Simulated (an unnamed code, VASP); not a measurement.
# Hf2AlN3: VASP beside the unnamed code

```xyz
6
Lattice="3.3626 0.0000 0.0000 -1.6813 2.9121 0.0000 0.0000 0.0000 8.3075" Properties=species:S:1:pos:R:3 pbc="T T T"
Hf    0.0000    0.0000   -0.1009
Hf    0.0000    1.9414    2.8048
Al    1.6813    0.9707    5.5887
N     0.0000    0.0000    6.0491
N     1.6813    0.9707    3.6465
N     0.0000    1.9414    0.7035
```

Alike in both runs: functional PBE; k mesh 6 × 6 × 2; occupations gaussian, width 0.1 eV; no spin polarisation.

The unnamed code relaxed the structure, and its values are those at the end. VASP's run is a single point on that final structure, the one shown.

```csv
,VASP,unnamed code
version,VASP 6.6.1,unnamed code
potentials or method,"VASP PAW PBE potentials, release 64 (Hf_pv, Al, N)","scalar-relativistic, plane waves, PAW"
plane-wave cutoff (eV),520,420
valence electrons in the cell,38,70
```

VASP gave:

```
gap on the k mesh at the Fermi level (eV) : none
pressure (GPa)                            : -1.0
rms of the force components (eV/Å)        : 0.020
```

Problem. Which values does the unnamed code return?

Solution. gap on the k mesh at the Fermi level (eV): none; pressure (GPa): -0.2; rms of the force components (eV/Å): 0.004.

A gap of «none» marks a metal or a gap that the smearing closes. VASP's potentials hold 38 valence electrons a cell and the unnamed code's 70, so a difference there can come from the potentials and not from the codes.

The k mesh is coarse, so the values compare programs but aren't converged. Neither program's run includes spin-orbit coupling.

Time and hardware:

- unnamed code: 54 s of wall time on 1 thread of an AMD EPYC (Zen 3), started by `dft run input.yaml --threads 1 --pin off --max-ram 2560MiB --backend cpu --events-out ev --progress --plain --runs-dir out`.

Each run was timed once on a shared host, so it is rough. The unnamed code's time covers its whole relaxation, of 6 steps. The unnamed code was a development build. These times show the scale of the cost.
